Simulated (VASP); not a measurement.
# Ir (Pmma) in VASP: single point with r2SCAN

Aim: the single point of Ir with r2SCAN.

All numbers are computed with VASP 6.6.1; they aren't measurements. Logs are shortened: lines on timing, memory, paths and dates and some standing lists are left out, and cuts for length are marked.

## (1) The cell of the first run

It takes space group Pmma (No. 51, orthorhombic). The conventional cell has a = 12.238 Å, b = 2.233 Å, c = 7.193 Å, α = 90.00°, β = 90.00°, γ = 90.00°. Ir (site symmetry mm2) has 2 Ir at 2.23 Å within 3.0 Å.

## (2) Single point, r2SCAN

File POSCAR:

```
Ir
1.0
   12.2384552500      0.0000000000      0.0000000000
    0.0000000000      2.2334312600      0.0000000000
    0.0000000000      0.0000000000      7.1930008000
Ir
2
Direct
    0.2500000000      0.0000000000      0.1639884000
    0.7500000000      0.0000000000      0.8360116000
```

File INCAR.step1:

```
ALGO = Normal
EDIFF = 1E-5
ENCUT = 620
GGA = PE
GGA_COMPAT = F
ISMEAR = -1
LASPH = T
LCHARG = F
LREAL = F
LWAVE = T
NBANDS = 24
NELM = 120
PREC = Accurate
SIGMA = 0.1
```

File INCAR.step2:

```
ALGO = Normal
EDIFF = 1E-6
ENCUT = 620
GGA_COMPAT = F
ISIF = 2
ISMEAR = -1
ISTART = 1
LASPH = T
LCHARG = F
LMIXTAU = T
LREAL = F
LWAVE = F
METAGGA = R2SCAN
NBANDS = 24
NELM = 120
PREC = Accurate
SIGMA = 0.1
```

File KPOINTS:

```
k-points
0
Gamma
  3 12 4
```

Potentials or basis: VASP PAW PBE potentials, release 64 (Ir_sv_GW).

Run with:

```console
> cat potpaw_PBE.64/Ir_sv_GW/POTCAR > POTCAR
> cp INCAR.step1 INCAR
> mpirun -np 1 vasp_std > vasp.out
> cp INCAR.step2 INCAR
> mpirun -np 1 vasp_std > vasp.out
```

OUTCAR:

```text
EDIFF = 1E-6
   ENCUT = 620
   ISIF = 2
   ISMEAR = -1
   ISTART = 1
   LASPH = T
   LREAL = F
   METAGGA = R2SCAN
   NELM = 120
   PREC = Accurate

 ion  position               nearest neighbor table
   1  0.250  0.000  0.164-
   2  0.750  0.000  0.836-

  LATTYP: Found a simple orthorhombic cell.
 ALAT       =     2.2334312600
 B/A-ratio  =     3.2206054105
 C/A-ratio  =     5.4796650648

  Lattice vectors:

 A1 = (   0.0000000000,   2.2334312600,   0.0000000000)
 A2 = (   0.0000000000,   0.0000000000,   7.1930008000)
 A3 = (  12.2384552500,   0.0000000000,   0.0000000000)

Analysis of symmetry for initial positions (statically):
=====================================================================
 Subroutine PRICEL returns:
 Original cell was already a primitive cell.

 Routine SETGRP: Setting up the symmetry group for a
 simple orthorhombic supercell.

 Subroutine GETGRP returns: Found  8 space group operations
 (whereof  4 operations were pure point group operations)
 out of a pool of  8 trial point group operations.

The static configuration has the point symmetry C_2h.
 The point group associated with its full space group is D_2h.

Analysis of symmetry for dynamics (positions and initial velocities):
=====================================================================
 Subroutine PRICEL returns:
 Original cell was already a primitive cell.

 Routine SETGRP: Setting up the symmetry group for a
 simple orthorhombic supercell.

 Subroutine GETGRP returns: Found  8 space group operations
 (whereof  4 operations were pure point group operations)
 out of a pool of  8 trial point group operations.

The dynamic configuration has the point symmetry C_2h.
 The point group associated with its full space group is D_2h.

 Subroutine INISYM returns: Found  8 space group operations
 (whereof  4 operations are pure point group operations),
 and found     1 'primitive' translations

----------------------------------------------------------------------------------------

                                     Primitive cell

  volume of cell :     196.6117

  direct lattice vectors                    reciprocal lattice vectors
    12.238455250  0.000000000  0.000000000     0.081709659  0.000000000  0.000000000
     0.000000000  2.233431260  0.000000000     0.000000000  0.447741562  0.000000000
     0.000000000  0.000000000  7.193000800     0.000000000  0.000000000  0.139024036

  length of vectors
    12.238455250  2.233431260  7.193000800     0.081709659  0.447741562  0.139024036

  position of ions in fractional coordinates (direct lattice)
     0.250000000  0.000000000  0.163988400
     0.750000000  0.000000000  0.836011600

  ion indices of the primitive-cell ions
   primitive index   ion index
                 1           1
                 2           2

----------------------------------------------------------------------------------------

 KPOINTS: k-points

Automatic generation of k-mesh.
 Grid dimensions read from file:
 generate k-points for:    3   12    4

 Generating k-lattice:

  Cartesian coordinates                     Fractional coordinates (reciprocal lattice)
     0.027236553  0.000000000  0.000000000     0.333333333  0.000000000  0.000000000
     0.000000000  0.037311797  0.000000000     0.000000000  0.083333333  0.000000000
     0.000000000  0.000000000  0.034756009     0.000000000  0.000000000  0.250000000

  Length of vectors
     0.027236553  0.037311797  0.034756009

  Shift w.r.t. Gamma in fractional coordinates (k-lattice)
     0.000000000  0.000000000  0.000000000

 Subroutine IBZKPT returns following result:
 ===========================================

 Found     42 irreducible k-points:

 Following reciprocal coordinates:
            Coordinates               Weight
  0.000000  0.000000  0.000000      1.000000
  0.333333  0.000000  0.000000      2.000000
  0.000000  0.083333  0.000000      2.000000
  0.333333  0.083333  0.000000      4.000000
  0.000000  0.166667  0.000000      2.000000
  0.333333  0.166667  0.000000      4.000000
[... 16 lines left out ...]
  0.000000  0.333333  0.250000      4.000000
  0.333333  0.333333  0.250000      8.000000
 [... further k-points ...]
   k-points           NKPTS =     42   k-points in BZ     NKDIM =     42   number of bands    NBANDS=     24
   number of dos      NEDOS =    301   number of ions     NIONS =      2
   total plane-waves  NPLWV = 108000
   dimension x,y,z NGX =   100 NGY =   18 NGZ =   60
   dimension x,y,z NGXF=   200 NGYF=   36 NGZF=  120
   ions per type =               2
   NGX,Y,Z   is equivalent  to a cutoff of  13.58, 13.40, 13.87 a.u.
   NGXF,Y,Z  is equivalent  to a cutoff of  27.17, 26.80, 27.73 a.u.
 SYSTEM =  unknown system
   PREC   = accura    normal or accurate (medium, high low for compatibility)
   ISTART =      1    job   : 0-new  1-cont  2-samecut
   ICHARG =      0    charge: 1-file 2-atom 10-const
   ISPIN  =      1    spin polarized calculation?
   LNONCOLLINEAR =      F non collinear calculations
   LSORBIT =      F    spin-orbit coupling
   LASPH  =      T    aspherical Exc in radial PAW
   ENCUT  =  620.0 eV  45.57 Ry    6.75 a.u.  24.85  4.53 14.60*2*pi/ulx,y,z
   NELM   =    120;   NELMIN=  2; NELMDL=  0     # of ELM steps
   EDIFF  = 0.1E-05   stopping-criterion for ELM
   LREAL  =      F    real-space projection
   EDIFFG = 0.1E-04   stopping-criterion for IOM
   NSW    =      0    number of steps for IOM
   IBRION =     -1    ionic relax: 0-MD 1-quasi-New 2-CG
   NFREE  =      0    steps in history (QN), initial steepest desc. (CG)
   ISIF   =      2    stress and relaxation
   ISYM   =      2    0-nonsym 1-usesym 2-fastsym
   POTIM  = 0.5000    time-step for ionic-motion
   TEBEG  =    0.0;   TEEND  =   0.0 temperature during run
   PSTRESS=    0.0 pullay stress
   NELECT =      34.0000    total number of electrons
   NUPDOWN=      -1.0000    fix difference up-down
   EMIN   =  10.00;   EMAX   =-10.00  energy-range for DOS
   EFERMI =   0.00;   METHOD = LEGACY
   ISMEAR =    -1;   SIGMA  =   0.10  broadening in eV -4-tet -1-fermi 0-gaus
   EFERMI_NEDOS =   21; number of points for ismear=-14 and -15
   IALGO  =     38    algorithm
   IMIX   =      4    mixing-type and parameters
     AMIX     =   0.40;   BMIX     =  1.00
     AMIX_MAG =   1.60;   BMIX_MAG =  1.00
  volume/ion in A,a.u.               =      98.31       663.40
  Fermi-wavevector in a.u.,A,eV,Ry     =   0.912077  1.723575 11.318468  0.831884
  Thomas-Fermi vector in A             =   2.036430
   LORBIT       =      0    0 simple, 1 ext, 2 COOP (PROOUT), +10 PAW based schemes
   METAGGA = R2SCAN    functional components
   LHFCALC =     F    Hartree Fock is set to
   AEXX    =    0.0000 exact exchange contribution
   IVDW    =     0    specifies the selected vdW correction
   LEPSILON=     F    determine dielectric tensor
   LRPA    =     F    only Hartree local field effects (RPA)
 non-spin polarized calculation
  energy-cutoff  :      620.00
  volume of cell :      196.61
 maximum number of plane-waves:      6947
 NGX is ok and might be reduce to   100

 number of electron      34.0000001 magnetization

 Free energy of the ion-electron system (eV)
  ---------------------------------------------------
  ext. energy  EPLUGINS =         0.00000000
  ---------------------------------------------------
  free energy    TOTEN  =       -97.55543202 eV

  energy without entropy =      -97.36435682  energy(sigma->0) =      -97.45989442

 E-fermi :  -3.4323     XC(G=0):  -4.3216

 val. band max:       -3.4600020474   @ k =   0.3333   0.4167   0.5000
 cond. band min:      -3.3217427701   @ k =   0.3333   0.5000   0.0000
 fundamental gap:      0.1382592772
 Fermi energy:        -3.4323005311

 k-point     1 :       0.0000    0.0000    0.0000
  band No.  band energies     occupation
      1     -97.1572      2.00000
      2     -97.1571      2.00000
      3     -53.1308      2.00000
      4     -53.1308      2.00000
      5     -53.1307      2.00000
      6     -53.1307      2.00000
[... 16 lines left out ...]
     23       0.0677      0.00000
     24       0.1763      0.00000

 k-point     2 :       0.3333    0.0000    0.0000
  band No.  band energies     occupation
      1     -97.1572      2.00000
      2     -97.1572      2.00000
      3     -53.1308      2.00000
      4     -53.1308      2.00000
      5     -53.1307      2.00000
      6     -53.1307      2.00000
[... 16 lines left out ...]
     23       0.0594      0.00000
     24       0.0609      0.00000

 k-point     3 :       0.0000    0.0833    0.0000
  band No.  band energies     occupation
      1     -97.1383      2.00000
      2     -97.1383      2.00000
      3     -53.1095      2.00000
      4     -53.1094      2.00000
      5     -53.1093      2.00000
      6     -53.1093      2.00000
[... 16 lines left out ...]
     23       1.0455      0.00000
     24       1.1599      0.00000

 k-point     4 :       0.3333    0.0833    0.0000
  band No.  band energies     occupation
      1     -97.1383      2.00000
      2     -97.1383      2.00000
      3     -53.1095      2.00000
      4     -53.1094      2.00000
      5     -53.1093      2.00000
      6     -53.1093      2.00000
[... 16 lines left out ...]
     23       1.0220      0.00000
     24       1.0337      0.00000

 k-point     5 :       0.0000    0.1667    0.0000
  band No.  band energies     occupation
      1     -97.0863      2.00000
      2     -97.0863      2.00000
      3     -53.3073      2.00000
      4     -53.3073      2.00000
      5     -53.0507      2.00000
      6     -53.0507      2.00000
[... 451 lines left out ...]
 k-point    22 :       0.3333    0.2500    0.2500
  band No.  band energies     occupation
      1     -97.0145      2.00000
      2     -97.0144      2.00000
      3     -53.9925      2.00000
      4     -53.9925      2.00000
      5     -52.9697      2.00000
      6     -52.9697      2.00000
[... 16 lines left out ...]
     23       3.0959      0.00000
     24       3.4518      0.00000

 k-point    23 :       0.0000    0.3333    0.2500
  band No.  band energies     occupation
      1     -96.9419      2.00000
      2     -96.9418      2.00000
      3     -54.6441      2.00000
      4     -54.6441      2.00000
      5     -52.8878      2.00000
      6     -52.8878      2.00000
[... 16 lines left out ...]
     23       4.5778      0.00000
     24       5.1304      0.00000

 k-point    24 :       0.3333    0.3333    0.2500
  band No.  band energies     occupation
      1     -96.9418      2.00000
      2     -96.9418      2.00000
      3     -54.6440      2.00000
      4     -54.6440      2.00000
      5     -52.8878      2.00000
      6     -52.8878      2.00000
[... 16 lines left out ...]
     23       4.6222      0.00000
     24       5.0011      0.00000

 [... further k-points ...]

------------------------ aborting loop because EDIFF is reached ----------------------------------------

  FORCE on cell =-STRESS in cart. coord.  units (eV):
  Direction    XX          YY          ZZ          XY          YZ          ZX
  --------------------------------------------------------------------------------------
  -------------------------------------------------------------------------------------
  Total       -0.1648853      1.5525633     -0.1478007      0.0000000      0.0000000      0.0000000
  in kB       -1.3436410     12.6517497     -1.2044196      0.0000000      0.0000000      0.0000000
  external PRESSURE =       3.3678964 kB  Pullay stress =       0.0000000 kB

 VOLUME and BASIS-vectors are now :
 -----------------------------------------------------------------------------
  energy-cutoff  :      620.00
  volume of cell :      196.61
      direct lattice vectors                 reciprocal lattice vectors
    12.238455250  0.000000000  0.000000000     0.081709659  0.000000000  0.000000000
     0.000000000  2.233431260  0.000000000     0.000000000  0.447741562  0.000000000
     0.000000000  0.000000000  7.193000800     0.000000000  0.000000000  0.139024036

 POSITION                                       TOTAL-FORCE (eV/Angst)
 -----------------------------------------------------------------------------------
      3.05961      0.00000      1.17957         0.000000     -0.000000     -0.001853
      9.17884      0.00000      6.01343         0.000000      0.000000      0.001853
 -----------------------------------------------------------------------------------
    total drift:                                0.000000      0.000000     -0.000000

  FREE ENERGIE OF THE ION-ELECTRON SYSTEM (eV)
  ---------------------------------------------------
  free  energy   TOTEN  =       -97.5554320168 eV

  energy  without entropy=      -97.3643568222  energy(sigma->0) =      -97.45989442
```

Run time: 11 min. Hardware: 1 thread of Intel Xeon Platinum 8488C (Sapphire Rapids), shared host; peak memory 0.5 GiB.

Results:

- Free energy: -97.5554 eV
- Pressure: 0.3 GPa
- Band gap on the k mesh: zero (bands 17 and 18 overlap by 3.51 eV)

Stress tensor (GPa, compression positive):
```
-0.13  0.00  0.00
 0.00  1.27  0.00
 0.00  0.00 -0.12
```

Caveat: the PAW data sets were made with another functional, which shifts forces and pressure a little; spin-orbit coupling is left out, which moves the levels of the heavy elements.

The gap in the log of VASP goes by the Fermi energy; the results here count the filled bands.